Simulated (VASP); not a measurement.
The system is Mg3Cd2Te3.

```
CELL_PARAMETERS angstrom
-3.29079 3.29079 5.77231
3.29079 -3.29079 5.77231
3.29079 3.29079 -5.77231
ATOMIC_POSITIONS crystal
Mg 0.50000 0.50000 0.00000
Mg 0.50000 0.00000 0.50000
Mg 0.00000 0.50000 0.50000
Cd 0.26166 0.26166 0.00000
Cd 0.73834 0.73834 0.00000
Te 0.75000 0.25000 0.50000
Te 0.25000 0.75000 0.50000
Te 0.00000 0.00000 0.00000
```

The cell was generated, and may not be a known phase.

| Quantity | Value |
| --- | --- |
| Program | VASP 6.6.1 |
| Task | relaxation of cell and atoms |
| Functional | PBE |
| Potentials or basis | VASP PAW PBE potentials, release 64 (Mg, Cd, Te) |
| Cutoff | 600 eV |
| k mesh | 4 × 4 × 4 |
| Occupations | gaussian, width 0.2 eV |
| Spin | no spin polarisation |

At the start: pressure -1.9 GPa; volume 31.25 Å³/atom.

Q: Where does the relaxation end?

A: Over 11 steps the energy falls by 49.5 meV/atom and the volume is 28.50 Å³/atom (-8.8 %); space group I4/mmm (No. 139, to 0.1 Å) before and after.

The path:
```csv
step,energy change (eV),largest force (eV/Å),pressure (GPa),volume (Å³)
1,0.0000,0.4794,-1.86,250.04
2,-0.1948,0.3699,-0.69,237.11
3,-0.2729,0.2674,0.76,225.84
4,-0.2749,0.2468,1.11,223.59
5,-0.3650,0.2010,0.67,223.81
6,-0.3740,0.1953,0.60,223.79
7,-0.3758,0.1969,0.60,223.81
8,-0.3873,0.1787,-0.14,228.37
9,-0.3874,0.1785,-0.15,228.46
10,-0.3920,0.1361,-0.09,228.26
11,-0.3962,0.0770,0.00,227.96
```

Final structure:
```cif
data_structure
_symmetry_space_group_name_H-M 'P 1'
_symmetry_Int_Tables_number 1
_cell_length_a 7.4273
_cell_length_b 7.4273
_cell_length_c 7.4273
_cell_angle_alpha 131.051
_cell_angle_beta 131.051
_cell_angle_gamma 71.733
_cell_volume 227.96
loop_
_atom_site_label
_atom_site_type_symbol
_atom_site_fract_x
_atom_site_fract_y
_atom_site_fract_z
_atom_site_occupancy
Mg1 Mg 0.50000 0.50000 0.00000 1
Mg2 Mg 0.50000 0.00000 0.50000 1
Mg3 Mg 0.00000 0.50000 0.50000 1
Cd1 Cd 0.24992 0.24992 0.00000 1
Cd2 Cd 0.75008 0.75008 0.00000 1
Te1 Te 0.75000 0.25000 0.50000 1
Te2 Te 0.25000 0.75000 0.50000 1
Te3 Te 0.00000 0.00000 0.00000 1
```

Caveat: the relaxation stopped at a loose force limit of 0.08 eV/Å, so its end isn't a converged minimum.

The PBE cell relaxation behind this (8 atoms in its input) took 14 min (wall time) on one MPI rank of Intel Xeon Platinum 8559C (Emerald Rapids). The command was `mpirun -np 1 vasp_std > vasp.out`. The host was shared with other jobs, which can slow a run.
